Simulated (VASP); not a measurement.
Set up this calculation in VASP 6.6.1, as the native input.

```yaml
Task: single point
Functional: PBE
Dispersion: D3(BJ)
Potentials_or_basis: VASP PAW PBE potentials, release 64 (O, C, S, H)
Cutoff: 520 eV
k_mesh: 1 × 1 × 1
Occupations: fermi-dirac, width 0.02 eV
Spin: no spin polarisation
Dipole_correction: no
Further_INCAR_settings: ALGO = Normal; EDIFF = 1e-06; NBANDS = 51
```

The structure of H2CSO2 lies in POSCAR:

```
H2CSO2
1.0
    6.7320510000      0.0000000000      0.0000000000
    0.0000000000      6.7320510000      0.0000000000
    0.0000000000      0.0000000000      6.7320510000
O C S H
6 3 3 6
Direct
    0.5547937768      0.5205545828      0.5921820854
   -0.0221774909      0.4598004382      0.2088219474
    0.6099478450     -0.0038918303      0.2130554269
    1.0191396352     -0.0015299944      0.9359109133
    0.2005629488      0.8219634700      0.2852771020
    0.7332089433      0.1350257150      0.6408448183
    0.4966539915      0.6136465692      0.7265542106
    0.0435082860      0.3824094618      0.3496259907
    0.5244315588      0.1463892653      0.1855600916
    0.4116576063      0.7747564598      0.8744437616
    0.1345206684      0.2733936508      0.5423904246
    0.4171982654      0.3444863980      0.1129076414
    0.8896991422      0.0165625602      0.9938873012
    1.0145645064     -0.0483062294      0.8037669352
    0.1405960828      0.9261516290      0.1940419049
    0.1193841223      0.8335795436      0.3966696034
    0.7126802812      0.0123290807      0.5639588886
    0.6960137408      0.2552565333      0.5710443964
```

These files were run (other wordings do the same):

INCAR

```
PREC     = Accurate       # precision mode
ENCUT    = 520            # plane-wave cutoff, eV
EDIFF    = 1E-6           # SCF threshold, eV
ISMEAR   = -1             # smearing method
SIGMA    = 0.02           # smearing width, eV
LREAL    = F              # projectors in reciprocal space
LASPH    = T              # aspherical terms in the spheres
NELM     = 120            # most SCF steps
ALGO     = Normal         # electronic algorithm
ISIF     = 2              # what is computed and relaxed
LWAVE    = F              # write WAVECAR
LCHARG   = T              # write CHGCAR
GGA      = PE             # functional
IVDW     = 12             # dispersion correction
LELF     = T              # ELF
LVHAR    = T            
NBANDS   = 51             # bands
GGA_COMPAT= F
```

KPOINTS

```
regular mesh
0
Gamma
  1 1 1
```

Potentials or basis: VASP PAW PBE potentials, release 64 (O, C, S, H).

Command:

```sh
$ cat potpaw_PBE.64/O/POTCAR potpaw_PBE.64/C/POTCAR potpaw_PBE.64/S/POTCAR potpaw_PBE.64/H/POTCAR > POTCAR
$ mpirun -np 1 vasp_gam > vasp.out
```

It gave:

```
Pressure                   : 0.1 GPa
Largest force              : 2.841 eV/Å
Dispersion energy per atom : -0.065 eV
```

Caveat: the k points lie up to 0.93 Å⁻¹ apart, too coarse for converged energies, forces and pressures; the atoms stand as in a frame of molecular dynamics.

Run time: 39 s on 1 thread of Intel Xeon 8481C, on a shared host, peak memory 0.34 GiB.
